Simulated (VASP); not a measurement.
# SbSe5 (C2/m) in VASP: single point with PBE

Aim: the single point of SbSe5 with PBE.

Program: VASP 6.6.1. These are calculated values, not measurements. Logs are shortened: lines on timing, memory, paths and dates and some standing lists are left out, and cuts for length are marked.

## (1) The cell of the first run

The structure is monoclinic, space group C2/m (No. 12). The conventional cell has a = 7.885 Å, b = 5.433 Å, c = 9.030 Å, α = 90.00°, β = 114.06°, γ = 90.00°. Within 4.0 Å of Sb (site symmetry 2/m) lie 8 Se at 3.01 to 3.02 Å. Within 3.5 Å of Se (site symmetry 1) lie 3 Se at 2.67 to 2.73 Å and 2 Sb at 3.01 to 3.02 Å. Se (site symmetry 2/m) has 4 Se at 2.67 Å within 3.5 Å.

The cell was generated, and may not be a known phase.

## (2) Single point, PBE

INCAR reads:

```
SYSTEM = SbSe5
ALGO = Normal
EDIFF = 1E-6
ENCUT = 500
GGA = PE
GGA_COMPAT = .FALSE.
ISIF = 2
ISMEAR = 0
LASPH = .TRUE.
LCHARG = .FALSE.
LREAL = .FALSE.
LWAVE = .FALSE.
NBANDS = 26
NELM = 120
PREC = Accurate
SIGMA = 0.1
```

KPOINTS reads:

```
k-points
0
G
  4 4 2
  0 0 0
```

POSCAR reads:

```
SbSe5
1.0
    3.9422997586     -2.7164598861      0.0000000000
    3.9422997586      2.7164598861      0.0000000000
   -3.6812238111      0.0000000000      8.2457466651
Sb Se
1 5
Direct
    0.0000000000      0.0000000000      0.5000000000
    0.6027521236      0.1057378693      0.7225081967
    0.8942621307      0.3972478764      0.2774918033
    0.3972478764      0.8942621307      0.2774918033
    0.1057378693      0.6027521236      0.7225081967
    0.0000000000      0.0000000000      0.0000000000
```

Potentials or basis: VASP PAW PBE potentials, release 64 (Sb, Se).

Run with:

```bash
cat potpaw_PBE.64/Sb/POTCAR potpaw_PBE.64/Se/POTCAR > POTCAR
mpirun -np 1 vasp_std > vasp.out
```

OUTCAR:

```text
SYSTEM = SbSe5
   EDIFF = 1E-6
   ENCUT = 500
   GGA = PE
   ISIF = 2
   ISMEAR = 0
   LASPH = .TRUE.
   LREAL = .FALSE.
   NELM = 120
   PREC = Accurate

 ion  position               nearest neighbor table
   1  0.000  0.000  0.500-   2 3.01   5 3.01   3 3.01   4 3.01   4 3.02   5 3.02   2 3.02   3 3.02

   2  0.603  0.106  0.723-   6 2.67   5 2.70   5 2.73   1 3.01   1 3.02
   3  0.894  0.397  0.277-   6 2.67   4 2.70   4 2.73   1 3.01   1 3.02
   4  0.397  0.894  0.277-   6 2.67   3 2.70   3 2.73   1 3.01   1 3.02
   5  0.106  0.603  0.723-   6 2.67   2 2.70   2 2.73   1 3.01   1 3.02
   6  0.000  0.000  0.000-   2 2.67   3 2.67   4 2.67   5 2.67

  LATTYP: Found a base centered monoclinic cell.
 ALAT       =     7.8845995172
 B/A-ratio  =     0.6890546261
 C/A-ratio  =     1.1452905896
 COS(beta)  =    -0.4076588651

  Lattice vectors:

 A1 = (   3.9422997586,  -2.7164598861,   0.0000000000)
 A2 = (   3.9422997586,   2.7164598861,   0.0000000000)
 A3 = (  -3.6812238111,   0.0000000000,   8.2457466651)

Analysis of symmetry for initial positions (statically):
=====================================================================
 Subroutine PRICEL returns:
 Original cell was already a primitive cell.

 Routine SETGRP: Setting up the symmetry group for a
 base centered monoclinic supercell.

 Subroutine GETGRP returns: Found  4 space group operations
 (whereof  4 operations were pure point group operations)
 out of a pool of  4 trial point group operations.

The static configuration has the point symmetry C_2h.

Analysis of symmetry for dynamics (positions and initial velocities):
=====================================================================
 Subroutine PRICEL returns:
 Original cell was already a primitive cell.

 Routine SETGRP: Setting up the symmetry group for a
 base centered monoclinic supercell.

 Subroutine GETGRP returns: Found  4 space group operations
 (whereof  4 operations were pure point group operations)
 out of a pool of  4 trial point group operations.

The dynamic configuration has the point symmetry C_2h.

 Subroutine INISYM returns: Found  4 space group operations
 (whereof  4 operations are pure point group operations),
 and found     1 'primitive' translations

----------------------------------------------------------------------------------------

                                     Primitive cell

  volume of cell :     176.6090

  direct lattice vectors                    reciprocal lattice vectors
     3.942299759 -2.716459886  0.000000000     0.126829524 -0.184063090  0.056621660
     3.942299759  2.716459886  0.000000000     0.126829524  0.184063090  0.056621660
    -3.681223811  0.000000000  8.245746665     0.000000000  0.000000000  0.121274645

  length of vectors
     4.787575764  4.787575764  9.030157629     0.230588294  0.230588294  0.121274645

  position of ions in fractional coordinates (direct lattice)
     0.000000000  0.000000000  0.500000000
     0.602752124  0.105737869  0.722508197
     0.894262131  0.397247876  0.277491803
     0.397247876  0.894262131  0.277491803
     0.105737869  0.602752124  0.722508197
     0.000000000  0.000000000  0.000000000

  ion indices of the primitive-cell ions
   primitive index   ion index
                 1           1
                 2           2
                 3           3
                 4           4
                 5           5
                 6           6

----------------------------------------------------------------------------------------

 KPOINTS: k-points

Automatic generation of k-mesh.
 Grid dimensions read from file:
 generate k-points for:    4    4    2

 Generating k-lattice:

  Cartesian coordinates                     Fractional coordinates (reciprocal lattice)
     0.031707381 -0.046015772  0.014155415     0.250000000  0.000000000  0.000000000
     0.031707381  0.046015772  0.014155415     0.000000000  0.250000000  0.000000000
     0.000000000  0.000000000  0.060637323     0.000000000  0.000000000  0.500000000

  Length of vectors
     0.057647074  0.057647074  0.060637323

  Shift w.r.t. Gamma in fractional coordinates (k-lattice)
     0.000000000  0.000000000  0.000000000

 Subroutine IBZKPT returns following result:
 ===========================================

 Found     14 irreducible k-points:

 Following reciprocal coordinates:
            Coordinates               Weight
  0.000000  0.000000  0.000000      1.000000
  0.250000 -0.000000 -0.000000      4.000000
  0.500000 -0.000000 -0.000000      2.000000
  0.250000  0.250000 -0.000000      2.000000
  0.500000  0.250000 -0.000000      4.000000
 -0.250000  0.250000  0.000000      2.000000
  0.500000  0.500000 -0.000000      1.000000
  0.000000  0.000000  0.500000      1.000000
  0.250000 -0.000000  0.500000      4.000000
  0.500000 -0.000000  0.500000      2.000000
  0.250000  0.250000  0.500000      2.000000
  0.500000  0.250000  0.500000      4.000000
 -0.250000  0.250000  0.500000      2.000000
  0.500000  0.500000  0.500000      1.000000
   k-points           NKPTS =     14   k-points in BZ     NKDIM =     14   number of bands    NBANDS=     26
   number of dos      NEDOS =    301   number of ions     NIONS =      6
   total plane-waves  NPLWV =  90720
   dimension x,y,z NGX =    36 NGY =   36 NGZ =   70
   dimension x,y,z NGXF=    72 NGYF=   72 NGZF=  140
   ions per type =               1   5
   NGX,Y,Z   is equivalent  to a cutoff of  12.50, 12.50, 12.89 a.u.
   NGXF,Y,Z  is equivalent  to a cutoff of  25.00, 25.00, 25.77 a.u.
 SYSTEM =  SbSe5
   PREC   = accura    normal or accurate (medium, high low for compatibility)
   ISTART =      0    job   : 0-new  1-cont  2-samecut
   ICHARG =      2    charge: 1-file 2-atom 10-const
   ISPIN  =      1    spin polarized calculation?
   LNONCOLLINEAR =      F non collinear calculations
   LSORBIT =      F    spin-orbit coupling
   LASPH  =      T    aspherical Exc in radial PAW
   ENCUT  =  500.0 eV  36.75 Ry    6.06 a.u.   8.73  8.73 16.46*2*pi/ulx,y,z
   NELM   =    120;   NELMIN=  2; NELMDL= -5     # of ELM steps
   EDIFF  = 0.1E-05   stopping-criterion for ELM
   LREAL  =      F    real-space projection
   EDIFFG = 0.1E-04   stopping-criterion for IOM
   NSW    =      0    number of steps for IOM
   IBRION =     -1    ionic relax: 0-MD 1-quasi-New 2-CG
   NFREE  =      0    steps in history (QN), initial steepest desc. (CG)
   ISIF   =      2    stress and relaxation
   ISYM   =      2    0-nonsym 1-usesym 2-fastsym
   POTIM  = 0.5000    time-step for ionic-motion
   TEBEG  =    0.0;   TEEND  =   0.0 temperature during run
   PSTRESS=    0.0 pullay stress
   NELECT =      35.0000    total number of electrons
   NUPDOWN=      -1.0000    fix difference up-down
   EMIN   =  10.00;   EMAX   =-10.00  energy-range for DOS
   EFERMI =   0.00;   METHOD = LEGACY
   ISMEAR =     0;   SIGMA  =   0.10  broadening in eV -4-tet -1-fermi 0-gaus
   EFERMI_NEDOS =   21; number of points for ismear=-14 and -15
   IALGO  =     38    algorithm
   IMIX   =      4    mixing-type and parameters
     AMIX     =   0.40;   BMIX     =  1.00
     AMIX_MAG =   1.60;   BMIX_MAG =  1.00
  volume/ion in A,a.u.               =      29.43       198.64
  Fermi-wavevector in a.u.,A,eV,Ry     =   0.954465  1.803677 12.394946  0.911003
  Thomas-Fermi vector in A             =   2.083214
   LORBIT       =      0    0 simple, 1 ext, 2 COOP (PROOUT), +10 PAW based schemes
   GGA     = PE    functional components
   LHFCALC =     F    Hartree Fock is set to
   AEXX    =    0.0000 exact exchange contribution
   IVDW    =     0    specifies the selected vdW correction
   LEPSILON=     F    determine dielectric tensor
   LRPA    =     F    only Hartree local field effects (RPA)
 non-spin polarized calculation
 Gauss-broadening in eV      SIGMA  =   0.10
  energy-cutoff  :      500.00
  volume of cell :      176.61
 maximum number of plane-waves:      4498
 NGX is ok and might be reduce to    36

 number of electron      34.9999999 magnetization

 Free energy of the ion-electron system (eV)
  ---------------------------------------------------
  ext. energy  EPLUGINS =         0.00000000
  ---------------------------------------------------
  free energy    TOTEN  =       -21.00346006 eV

  energy without entropy =      -20.98695864  energy(sigma->0) =      -20.99520935

 E-fermi :   2.8266     XC(G=0):  -8.6026

 val. band max:        2.8173378347   @ k =   0.5000   0.5000  -0.0000
 cond. band min:       2.8352591630   @ k =   0.5000   0.5000  -0.0000
 fundamental gap:      0.0179213282
 Fermi energy:         2.8266031026

 k-point     1 :       0.0000    0.0000    0.0000
  band No.  band energies     occupation
      1     -12.1672      2.00000
      2     -11.2488      2.00000
      3      -9.4932      2.00000
      4      -8.3621      2.00000
      5      -8.2593      2.00000
      6      -5.5116      2.00000
[... 18 lines left out ...]
     25       6.9273      0.00000
     26       7.9570      0.00000

 k-point     2 :       0.2500   -0.0000   -0.0000
  band No.  band energies     occupation
      1     -11.8767      2.00000
      2     -10.9996      2.00000
      3      -9.6908      2.00000
      4      -9.1269      2.00000
      5      -8.4786      2.00000
      6      -5.7239      2.00000
[... 18 lines left out ...]
     25       7.8862      0.00000
     26       8.4129      0.00000

 k-point     3 :       0.5000   -0.0000   -0.0000
  band No.  band energies     occupation
      1     -11.3992      2.00000
      2     -10.3748      2.00000
      3     -10.2277      2.00000
      4     -10.1170      2.00000
      5      -8.5583      2.00000
      6      -5.8125      2.00000
[... 18 lines left out ...]
     25       8.6727      0.00000
     26       9.7236      0.00000

 k-point     4 :       0.2500    0.2500   -0.0000
  band No.  band energies     occupation
      1     -11.9303      2.00000
      2     -11.2862      2.00000
      3      -9.1724      2.00000
      4      -8.5622      2.00000
      5      -8.2998      2.00000
      6      -6.4007      2.00000
[... 18 lines left out ...]
     25       7.5516      0.00000
     26       8.0964      0.00000

 k-point     5 :       0.5000    0.2500   -0.0000
  band No.  band energies     occupation
      1     -11.5661      2.00000
      2     -11.0118      2.00000
      3      -9.6934      2.00000
      4      -9.1105      2.00000
      5      -8.5445      2.00000
      6      -6.3586      2.00000
[... 18 lines left out ...]
     25       8.0198      0.00000
     26       9.2535      0.00000

 k-point     6 :      -0.2500    0.2500    0.0000
  band No.  band energies     occupation
      1     -11.4263      2.00000
      2     -10.2975      2.00000
      3     -10.2746      2.00000
      4     -10.0970      2.00000
      5      -8.5470      2.00000
      6      -5.9307      2.00000
[... 137 lines left out ...]
 k-point    11 :       0.2500    0.2500    0.5000
  band No.  band energies     occupation
      1     -11.9228      2.00000
      2     -11.2962      2.00000
      3      -9.1913      2.00000
      4      -8.5608      2.00000
      5      -8.3014      2.00000
      6      -6.2451      2.00000
[... 18 lines left out ...]
     25       7.6171      0.00000
     26       8.8616      0.00000

 k-point    12 :       0.5000    0.2500    0.5000
  band No.  band energies     occupation
      1     -11.6591      2.00000
      2     -10.8032      2.00000
      3      -9.7152      2.00000
      4      -9.3315      2.00000
      5      -8.4581      2.00000
      6      -6.3430      2.00000
[... 18 lines left out ...]
     25       8.5713      0.00000
     26       9.2471      0.00000

 k-point    13 :      -0.2500    0.2500    0.5000
  band No.  band energies     occupation
      1     -11.3469      2.00000
      2     -10.6801      2.00000
      3     -10.1596      2.00000
      4      -9.9261      2.00000
      5      -8.4416      2.00000
      6      -6.0768      2.00000
[... 18 lines left out ...]
     25       8.8937      0.00000
     26       9.3701      0.00000

 k-point    14 :       0.5000    0.5000    0.5000
  band No.  band energies     occupation
      1     -11.8299      2.00000
      2     -10.9752      2.00000
      3      -9.1630      2.00000
      4      -8.6469      2.00000
      5      -8.4540      2.00000
      6      -6.9462      2.00000
[... 18 lines left out ...]
     25       8.2323      0.00000
     26       8.5761      0.00000

------------------------ aborting loop because EDIFF is reached ----------------------------------------

  FORCE on cell =-STRESS in cart. coord.  units (eV):
  Direction    XX          YY          ZZ          XY          YZ          ZX
  --------------------------------------------------------------------------------------
  -------------------------------------------------------------------------------------
  Total        0.2369429     -0.2504642     -0.5474380      0.0000000      0.0000000     -0.0614421
  in kB        2.1495192     -2.2721831     -4.9662961      0.0000000      0.0000000     -0.5573958
  external PRESSURE =      -1.6963200 kB  Pullay stress =       0.0000000 kB

 VOLUME and BASIS-vectors are now :
 -----------------------------------------------------------------------------
  energy-cutoff  :      500.00
  volume of cell :      176.61
      direct lattice vectors                 reciprocal lattice vectors
     3.942299759 -2.716459886  0.000000000     0.126829524 -0.184063090  0.056621660
     3.942299759  2.716459886  0.000000000     0.126829524  0.184063090  0.056621660
    -3.681223811  0.000000000  8.245746665     0.000000000  0.000000000  0.121274645

 POSITION                                       TOTAL-FORCE (eV/Angst)
 -----------------------------------------------------------------------------------
     -1.84061      0.00000      4.12287         0.000000     -0.000000      0.000000
      0.13337     -1.35012      5.95762        -0.042373      0.007263     -0.047229
      4.07001     -1.35012      2.28813         0.042373      0.007263      0.047229
      4.07001      1.35012      2.28813         0.042373     -0.007263      0.047229
      0.13337      1.35012      5.95762        -0.042373     -0.007263     -0.047229
      0.00000      0.00000      0.00000         0.000000     -0.000000      0.000000
 -----------------------------------------------------------------------------------
    total drift:                               -0.000000     -0.000000      0.000000

  FREE ENERGIE OF THE ION-ELECTRON SYSTEM (eV)
  ---------------------------------------------------
  free  energy   TOTEN  =       -21.0034600570 eV

  energy  without entropy=      -20.9869586372  energy(sigma->0) =      -20.99520935
```

Wall time 1.9 min (1 thread of Intel Xeon 8481C, shared host); peak memory 0.29 GiB.

Results:

```
Free energy            : -21.0035 eV
Pressure               : -0.2 GPa
Largest force          : 0.064 eV/Å
Band gap on the k mesh : zero (an odd number of electrons rules out a gap without spin polarisation)
```

Forces on the atoms (eV/Å):
```
Sb   0.000  0.000  0.000
Se  -0.042  0.007 -0.047
Se   0.042  0.007  0.047
Se   0.042 -0.007  0.047
Se  -0.042 -0.007 -0.047
Se   0.000  0.000  0.000
```

Caveat: the k points lie up to 0.38 Å⁻¹ apart, too coarse for converged energies and pressures of a metal; spin-orbit coupling is left out, which moves the levels of the heavy elements; an odd number of electrons without spin polarisation forces a metal; a magnetic or distorted state may lie lower.
